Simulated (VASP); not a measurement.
Wanted: the native input for a VASP 6.6.1 run.

```
Task                   : electric field gradients
Functional             : r2SCAN
Potentials or basis    : VASP PAW PBE potentials, release 64 (Si, H, N, F)
Cutoff                 : 520 eV
k mesh                 : 5 × 5 × 3
Occupations            : fermi-dirac, width 0.02 eV
Spin                   : no spin polarisation
Dipole correction      : no
Further INCAR settings : LREAL = Auto; ALGO = Normal; EDIFF = 1e-08; NBANDS = 87
```

The system is SiH8N2F6.

```xyz
34
Lattice="5.9389 0.0000 0.0000 -2.9695 5.1433 0.0000 0.0000 0.0000 9.6209" Properties=species:S:1:pos:R:3 pbc="T T T"
Si    2.9695    1.7144    7.1978
Si    0.0000    3.4288    2.3873
H     2.9695    4.1700    0.4465
H     2.1281    2.2002    3.8937
H     0.0000    0.0000    6.6217
H     0.0000    0.0000    1.8112
H     0.8429    0.4866    0.4465
H     2.9695    1.7144    2.5293
H     3.8108    2.2002    3.8937
H    -2.1266    4.6566    5.2570
H     2.9695    0.7429    3.8937
H     0.0000    4.4004    8.7042
H     5.0961    0.4866    0.4465
H     2.1266    4.6566    5.2570
H    -0.8414    2.9431    8.7042
H     0.0000    3.4288    7.3398
H     0.8414    2.9431    8.7042
H     0.0000    0.9733    5.2570
N     0.0000    0.0000    5.5923
N     0.0000    0.0000    0.7819
N     2.9695    1.7144    3.5575
N     0.0000    3.4288    8.3679
F     2.9695    3.1233    8.2033
F     1.7505    2.4182    6.2159
F     4.1884    2.4182    6.2159
F     1.7493    1.0100    8.2033
F     2.9695    0.3069    6.2159
F     4.1896    1.0100    8.2033
F    -1.2202    4.1333    3.3928
F     0.0000    4.8363    1.4054
F     1.2202    4.1333    3.3928
F    -1.2189    2.7251    1.4054
F     1.2189    2.7251    1.4054
F     0.0000    2.0199    3.3928
```

These files were run (other wordings do the same):

POSCAR

```
SiH8N2F6
1.0
    5.9389277752      0.0000000000      0.0000000000
   -2.9694638876      5.1432623245      0.0000000000
    0.0000000000      0.0000000000      9.6209410000
Si H N F
2 16 4 12
Direct
    0.6666666667      0.3333333333      0.7481340000
    0.3333333333      0.6666666667      0.2481340000
    0.9053850050      0.8107700100      0.0464130000
    0.5722190000      0.4277810000      0.4047150000
    0.0000000000      0.0000000000      0.6882590000
    0.0000000000      0.0000000000      0.1882590000
    0.1892299900      0.0946149950      0.0464130000
    0.6666666667      0.3333333333      0.2628970000
    0.8555620000      0.4277810000      0.4047150000
    0.0946149950      0.9053850050      0.5464130000
    0.5722190000      0.1444380000      0.4047150000
    0.4277810000      0.8555620000      0.9047150000
    0.9053850050      0.0946149950      0.0464130000
    0.8107700100      0.9053850050      0.5464130000
    0.1444380000      0.5722190000      0.9047150000
    0.3333333333      0.6666666667      0.7628970000
    0.4277810000      0.5722190000      0.9047150000
    0.0946149950      0.1892299900      0.5464130000
    0.0000000000      0.0000000000      0.5812660000
    0.0000000000      0.0000000000      0.0812660000
    0.6666666667      0.3333333333      0.3697640000
    0.3333333333      0.6666666667      0.8697640000
    0.8036340050      0.6072680100      0.8526500000
    0.5298380000      0.4701620000      0.6460770000
    0.9403240000      0.4701620000      0.6460770000
    0.3927319900      0.1963659950      0.8526500000
    0.5298380000      0.0596760000      0.6460770000
    0.8036340050      0.1963659950      0.8526500000
    0.1963659950      0.8036340050      0.3526500000
    0.4701620000      0.9403240000      0.1460770000
    0.6072680100      0.8036340050      0.3526500000
    0.0596760000      0.5298380000      0.1460770000
    0.4701620000      0.5298380000      0.1460770000
    0.1963659950      0.3927319900      0.3526500000
```

INCAR.step1

```
  PREC = Accurate
  ENCUT = 520
  ISMEAR = -1
  SIGMA = 0.02
  LREAL = Auto
  LASPH = True
  NELM = 100
  NBANDS = 87
  GGA = PE
  ALGO = Normal
  EDIFF = 1E-4
  LWAVE = True
  LCHARG = False
```

INCAR.step2

```
  PREC = Accurate
  ENCUT = 520
  EDIFF = 1E-8
  ISMEAR = -1
  SIGMA = 0.02
  LREAL = Auto
  LASPH = True
  NELM = 100
  ALGO = Normal
  ISIF = 2
  LWAVE = False
  LCHARG = False
  METAGGA = R2SCAN
  LMIXTAU = True
  LEFG = True
  NBANDS = 87
  ISTART = 1
```

KPOINTS

```
Automatic mesh
0
Gamma
  5 5 3
```

Potentials or basis: VASP PAW PBE potentials, release 64 (Si, H, N, F).

Command:

```console
$ cat potpaw_PBE.64/Si/POTCAR potpaw_PBE.64/H/POTCAR potpaw_PBE.64/N/POTCAR potpaw_PBE.64/F/POTCAR > POTCAR
$ cp INCAR.step1 INCAR
$ mpirun -np 1 vasp_std > vasp.out
$ cp INCAR.step2 INCAR
$ mpirun -np 1 vasp_std > vasp.out
```

It gave:

```
Pressure                                : -4.5 GPa
Largest force                           : 0.403 eV/Å
Band gap on the k mesh                  : 7.24 eV
Largest electric field gradient by atom : Si +0.2; H +30.4, +30.6, +31.2, +31.0 (each value once); N +2.9, +0.4 (each value once); F +120.3, +120.2 (each value once) V/Å²
```

Caveat: the cell stands under tension; without QUAD_EFG the Cq values of the log hold for a quadrupole moment of 1 mb, not for the nuclei; the PAW data sets were made with another functional, which shifts forces and pressure a little.

Run time: 13 min on 1 thread of Intel(R) Xeon(R) 6975P-C (Granite Rapids) (shared host), peak memory 0.55 GiB.
